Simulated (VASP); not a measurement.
Wanted: the native input for a VASP 6.6.1 run.

```
Task                   : single point
Functional             : LDA
Potentials or basis    : VASP PAW LDA potentials, release 64 (Se, In_d)
Cutoff                 : 400 eV
k mesh                 : 12 × 12 × 1
Occupations            : gaussian, width 0.03 eV
Spin                   : no spin polarisation
Dipole correction      : yes
Further INCAR settings : ALGO = Normal; EDIFF = 1e-06; NBANDS = 27; NELMDL = -8
```

The structure of InSe lies in POSCAR:

```
InSe
1.0
    3.9520158965      0.0000000000      0.0000000000
   -1.9760079482      3.4225461625      0.0000000000
    0.0000000000      0.0000000000     34.5200000026
Se In
2 2
Direct
    0.6666666667      0.3333333333      0.2038300109
    0.6666666667      0.3333333333      0.3570042881
    0.3333333333      0.6666666667      0.2407665451
    0.3333333333      0.6666666667      0.3200677538
```

These files were run (other wordings do the same):

INCAR

```
SYSTEM = InSe
  ALGO = Normal
  DIPOL = 0.5 0.5 0.280
  EDIFF = 1E-6
  ENCUT = 400
  GGA_COMPAT = .False.
  IDIPOL = 3
  ISIF = 2
  ISMEAR = 0
  LASPH = .True.
  LCHARG = .False.
  LDIPOL = .True.
  LREAL = .False.
  LWAVE = .False.
  NBANDS = 27
  NELM = 120
  NELMDL = -8
  PREC = Accurate
  SIGMA = 0.03
```

KPOINTS

```
k-points
0
Gamma
  12 12 1
  0 0 0
```

Potentials or basis: VASP PAW LDA potentials, release 64 (Se, In_d).

Run with:

```sh
$ cat potpaw_LDA.64/Se/POTCAR potpaw_LDA.64/In_d/POTCAR > POTCAR
$ mpirun -np 1 vasp_std > vasp.out
```

Results of the run:

| Property | Result |
| --- | --- |
| Largest force | 0.033 eV/Å |
| Band gap on the k mesh | 1.68 eV (least direct gap 1.78 eV) |

Caveat: spin-orbit coupling is left out, which moves the levels of the heavy elements.

It took 5.3 min on 1 thread of Intel Xeon 8481C, with other jobs on the host, peak memory 0.41 GiB.
